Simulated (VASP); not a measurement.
# MgO (Fm-3m) in VASP: further runs, part 2 of 2

VASP 6.6.1.

**4. Relaxation of cell and atoms, PBE, target pressure -1 GPa, at which the enthalpy is minimised**

This run uses another cell than the first one, of 9.62 Å³/atom.

INCAR reads:

```
SYSTEM = MgO
PREC = Accurate
ENCUT = 600
EDIFF = 1E-7
ISMEAR = 0
SIGMA = 0.01
LREAL = .False.
LASPH = .True.
NELM = 120
ALGO = Normal
ISIF = 3
LWAVE = .False.
LCHARG = .False.
GGA = PE
IBRION = 2
NSW = 80
EDIFFG = -0.001
PSTRESS = -10.0
GGA_COMPAT = .False.
NELMIN = 4
```

KPOINTS reads:

```
regular mesh
0
Gamma
  10 10 10
  0 0 0
```

POSCAR reads:

```
MgO
1.0
    0.0000000000      2.1269229054      2.1269229054
    2.1269229054      0.0000000000      2.1269229054
    2.1269229054      2.1269229054      0.0000000000
Mg O
1 1
Direct
    0.0000000000      0.0000000000      0.0000000000
    0.5000000000      0.5000000000      0.5000000000
```

Potentials or basis: VASP PAW PBE potentials, release 64 (Mg, O).

Launch:

```
$ cat potpaw_PBE.64/Mg/POTCAR potpaw_PBE.64/O/POTCAR > POTCAR
$ mpirun -np 1 vasp_std > vasp.out
```

OUTCAR:

```text
SYSTEM = MgO
   PREC = Accurate
   ENCUT = 600
   EDIFF = 1E-7
   ISMEAR = 0
   LREAL = .False.
   LASPH = .True.
   NELM = 120
   ISIF = 3
   GGA = PE
   IBRION = 2
   NSW = 80
   EDIFFG = -0.001
   PSTRESS = -10.0
   NELMIN = 4

 ion  position               nearest neighbor table
   1  0.000  0.000  0.000-   2 2.13   2 2.13   2 2.13   2 2.13   2 2.13   2 2.13
   2  0.500  0.500  0.500-   1 2.13   1 2.13   1 2.13   1 2.13   1 2.13   1 2.13

  LATTYP: Found a face centered cubic cell.
 ALAT       =     4.2538458108

  Lattice vectors:

 A1 = (   0.0000000000,   2.1269229054,   2.1269229054)
 A2 = (   2.1269229054,   0.0000000000,   2.1269229054)
 A3 = (   2.1269229054,   2.1269229054,   0.0000000000)

Analysis of symmetry for initial positions (statically):
=====================================================================
 Subroutine PRICEL returns:
 Original cell was already a primitive cell.

 Routine SETGRP: Setting up the symmetry group for a
 face centered cubic supercell.

 Subroutine GETGRP returns: Found 48 space group operations
 (whereof 48 operations were pure point group operations)
 out of a pool of 48 trial point group operations.

The static configuration has the point symmetry O_h .

Analysis of symmetry for dynamics (positions and initial velocities):
=====================================================================
 Subroutine PRICEL returns:
 Original cell was already a primitive cell.

 Routine SETGRP: Setting up the symmetry group for a
 face centered cubic supercell.

 Subroutine GETGRP returns: Found 48 space group operations
 (whereof 48 operations were pure point group operations)
 out of a pool of 48 trial point group operations.

The dynamic configuration has the point symmetry O_h .

 Subroutine INISYM returns: Found 48 space group operations
 (whereof 48 operations are pure point group operations),
 and found     1 'primitive' translations

----------------------------------------------------------------------------------------

                                     Primitive cell

  volume of cell :      19.2436

  direct lattice vectors                    reciprocal lattice vectors
     0.000000000  2.126922905  2.126922905    -0.235081393  0.235081393  0.235081393
     2.126922905  0.000000000  2.126922905     0.235081393 -0.235081393  0.235081393
     2.126922905  2.126922905  0.000000000     0.235081393  0.235081393 -0.235081393

  length of vectors
     3.007923219  3.007923219  3.007923219     0.407172917  0.407172917  0.407172917

  position of ions in fractional coordinates (direct lattice)
     0.000000000  0.000000000  0.000000000
     0.500000000  0.500000000  0.500000000

  ion indices of the primitive-cell ions
   primitive index   ion index
                 1           1
                 2           2

----------------------------------------------------------------------------------------

 KPOINTS: regular mesh

Automatic generation of k-mesh.
 Grid dimensions read from file:
 generate k-points for:   10   10   10

 Generating k-lattice:

  Cartesian coordinates                     Fractional coordinates (reciprocal lattice)
[... 39 lines left out ...]
  0.300000  0.300000  0.000000      6.000000
  0.400000  0.300000  0.000000     24.000000
 [... further k-points ...]
   k-points           NKPTS =     47   k-points in BZ     NKDIM =     47   number of bands    NBANDS=      8
   number of dos      NEDOS =    301   number of ions     NIONS =      2
   total plane-waves  NPLWV =  13824
   dimension x,y,z NGX =    24 NGY =   24 NGZ =   24
   dimension x,y,z NGXF=    48 NGYF=   48 NGZF=   48
   ions per type =               1   1
   NGX,Y,Z   is equivalent  to a cutoff of  13.26, 13.26, 13.26 a.u.
   NGXF,Y,Z  is equivalent  to a cutoff of  26.53, 26.53, 26.53 a.u.
 SYSTEM =  MgO
   PREC   = accura    normal or accurate (medium, high low for compatibility)
   ISTART =      0    job   : 0-new  1-cont  2-samecut
   ICHARG =      2    charge: 1-file 2-atom 10-const
   ISPIN  =      1    spin polarized calculation?
   LNONCOLLINEAR =      F non collinear calculations
   LSORBIT =      F    spin-orbit coupling
   LASPH  =      T    aspherical Exc in radial PAW
   ENCUT  =  600.0 eV  44.10 Ry    6.64 a.u.   6.01  6.01  6.01*2*pi/ulx,y,z
   NELM   =    120;   NELMIN=  4; NELMDL= -5     # of ELM steps
   EDIFF  = 0.1E-06   stopping-criterion for ELM
   LREAL  =      F    real-space projection
   EDIFFG = -.1E-02   stopping-criterion for IOM
   NSW    =     80    number of steps for IOM
   IBRION =      2    ionic relax: 0-MD 1-quasi-New 2-CG
   NFREE  =      1    steps in history (QN), initial steepest desc. (CG)
   ISIF   =      3    stress and relaxation
   ISYM   =      2    0-nonsym 1-usesym 2-fastsym
   POTIM  = 0.5000    time-step for ionic-motion
   TEBEG  =    0.0;   TEEND  =   0.0 temperature during run
   PSTRESS=  -10.0 pullay stress
   NELECT =       8.0000    total number of electrons
   NUPDOWN=      -1.0000    fix difference up-down
   EMIN   =  10.00;   EMAX   =-10.00  energy-range for DOS
   EFERMI =   0.00;   METHOD = LEGACY
   ISMEAR =     0;   SIGMA  =   0.01  broadening in eV -4-tet -1-fermi 0-gaus
   EFERMI_NEDOS =   21; number of points for ismear=-14 and -15
   IALGO  =     38    algorithm
   IMIX   =      4    mixing-type and parameters
     AMIX     =   0.40;   BMIX     =  1.00
     AMIX_MAG =   1.60;   BMIX_MAG =  1.00
  volume/ion in A,a.u.               =       9.62        64.93
  Fermi-wavevector in a.u.,A,eV,Ry     =   1.221827  2.308918 20.311613  1.492861
  Thomas-Fermi vector in A             =   2.356996
   LORBIT       =      0    0 simple, 1 ext, 2 COOP (PROOUT), +10 PAW based schemes
   GGA     = PE    functional components
   LHFCALC =     F    Hartree Fock is set to
   AEXX    =    0.0000 exact exchange contribution
   IVDW    =     0    specifies the selected vdW correction
   LEPSILON=     F    determine dielectric tensor
   LRPA    =     F    only Hartree local field effects (RPA)
 conjugate gradient relaxation of ions
 non-spin polarized calculation
 Gauss-broadening in eV      SIGMA  =   0.01
  energy-cutoff  :      600.00
  volume of cell :       19.24
 maximum number of plane-waves:       656
   NGX = 13   NGY = 13   NGZ = 13

 number of electron       8.0000004 magnetization

 Free energy of the ion-electron system (eV)
  ---------------------------------------------------
  ext. energy  EPLUGINS =         0.00000000
  ---------------------------------------------------
  free energy    TOTEN  =       -11.91482239 eV

  energy without entropy =      -11.91482239  energy(sigma->0) =      -11.91482239

 E-fermi :   3.0512     XC(G=0): -10.9390

 val. band max:        2.9663181979   @ k =   0.0000   0.0000   0.0000
 cond. band min:       7.4109054340   @ k =   0.0000   0.0000   0.0000
 fundamental gap:      4.4445872361
 Fermi energy:         3.0511642368

 k-point     1 :       0.0000    0.0000    0.0000
  band No.  band energies     occupation
      1     -14.1472      2.00000
      2       2.9663      2.00000
      3       2.9663      2.00000
      4       2.9663      2.00000
      5       7.4109      0.00000
      6      18.6001      0.00000
      7      18.6001      0.00000
      8      18.6001      0.00000
[... 243 lines left out ...]
 k-point    24 :       0.4000    0.3000    0.0000
  band No.  band energies     occupation
      1     -12.9763      2.00000
      2      -0.5128      2.00000
      3       1.7060      2.00000
      4       1.9175      2.00000
      5      12.2501      0.00000
      6      13.0512      0.00000
      7      16.2560      0.00000
      8      20.7579      0.00000

 [... further k-points ...]

------------------------ aborting loop because EDIFF is reached ----------------------------------------

  FORCE on cell =-STRESS in cart. coord.  units (eV):
  Direction    XX          YY          ZZ          XY          YZ          ZX
  --------------------------------------------------------------------------------------
  -------------------------------------------------------------------------------------
  Total       -0.1213338     -0.1213338     -0.1213338     -0.0000000      0.0000000      0.0000000
  in kB      -10.1019923    -10.1019923    -10.1019923     -0.0000000      0.0000000      0.0000000
  external PRESSURE =      -0.1019923 kB  Pullay stress =     -10.0000000 kB

 VOLUME and BASIS-vectors are now :
 -----------------------------------------------------------------------------
  energy-cutoff  :      600.00
  volume of cell :       19.24
      direct lattice vectors                 reciprocal lattice vectors
     0.000000000  2.126922905  2.126922905    -0.235081393  0.235081393  0.235081393
     2.126922905  0.000000000  2.126922905     0.235081393 -0.235081393  0.235081393
     2.126922905  2.126922905  0.000000000     0.235081393  0.235081393 -0.235081393

 POSITION                                       TOTAL-FORCE (eV/Angst)
 -----------------------------------------------------------------------------------
      0.00000      0.00000      0.00000         0.000000      0.000000      0.000000
      2.12692      2.12692      2.12692        -0.000000     -0.000000     -0.000000
 -----------------------------------------------------------------------------------
    total drift:                               -0.000000     -0.000000      0.000000

  FREE ENERGIE OF THE ION-ELECTRON SYSTEM (eV)
  ---------------------------------------------------
  free  energy   TOTEN  =       -11.9148223865 eV

  energy  without entropy=      -11.9148223865  energy(sigma->0) =      -11.91482239

  enthalpy is  TOTEN    =       -12.0349311395 eV   P V=       -0.1201087530

 reached required accuracy - stopping structural energy minimisation
```

CONTCAR:

```text
MgO
   1.00000000000000
     0.0000000000000000    2.1269229053999998    2.1269229053999998
     2.1269229053999998    0.0000000000000000    2.1269229053999998
     2.1269229053999998    2.1269229053999998    0.0000000000000000
  Mg              O
     1     1
Direct
     0.0000000000000000    0.0000000000000000    0.0000000000000000
     0.5000000000000000    0.5000000000000000    0.5000000000000000

  0.00000000E+00  0.00000000E+00  0.00000000E+00
  0.00000000E+00  0.00000000E+00  0.00000000E+00
```

Run time: 8 s. Hardware: 1 thread of Intel Xeon Platinum 8259CL at 2.50GHz (Skylake/Cascade Lake), shared host; peak memory 0.14 GiB.

Results:

```
Free energy             : -11.9148 eV
Pressure after relaxing : -1.0 GPa
Band gap on the k mesh  : 4.44 eV
```

Final structure:
```
Mg O
1.0
     0.00000    2.12692    2.12692
     2.12692    0.00000    2.12692
     2.12692    2.12692    0.00000
Mg O
1 1
Direct
  0.00000 0.00000 0.00000
  0.50000 0.50000 0.50000
```

Levels at points of the mesh, in eV from the valence-band top:
| k point | band 2 | band 3 | band 4 | band 5 | band 6 | band 7 |
| --- | --- | --- | --- | --- | --- | --- |
| (0.00, 0.00, 0.00) | 0.00 | 0.00 | 0.00 | 4.44 | 15.63 | 15.63 |
| (0.50, 0.00, 0.00) | -4.49 | -0.62 | -0.62 | 7.71 | 12.27 | 16.01 |
| (0.50, 0.50, 0.00) | -3.96 | -1.31 | -1.31 | 9.08 | 9.65 | 12.79 |

Caveat: the relaxation stopped at its first step, so nothing moved; the cell is relaxed towards a set pressure, so the run minimises the enthalpy, not the energy.

**5. Overview**

```csv
task,potentials or basis,cell,cutoff (eV),gap on the mesh (eV),pressure (GPa)
single point,"VASP PAW PBE potentials, release 64 (Mg_sv, O)","a = 2.989 Å, angles 60.0°, 2 atoms",840,4.64,3.1
single point,"VASP PAW PBE potentials, release 64 (Mg, O)","a = 3.015 Å, angles 60.0°, 2 atoms",600,4.38,-2.0
relaxation of cell and atoms,"VASP PAW PBE potentials, release 64 (Mg, O)","relaxed to -1 GPa from a = 3.008 Å, angles 60.0°, 2 atoms",600,4.44,-1.0
```

Alike in all rows: level PBE; no spin polarisation; k mesh 10 × 10 × 10; smearing gaussian 0.01 eV.

Caveats: the cell stands under pressure (at least some runs); the relaxation stopped at its first step, so nothing moved (at least some runs); the cell is relaxed towards a set pressure, so the run minimises the enthalpy, not the energy (at least some runs).

Absolute energies hang on the potentials; compare differences alone.
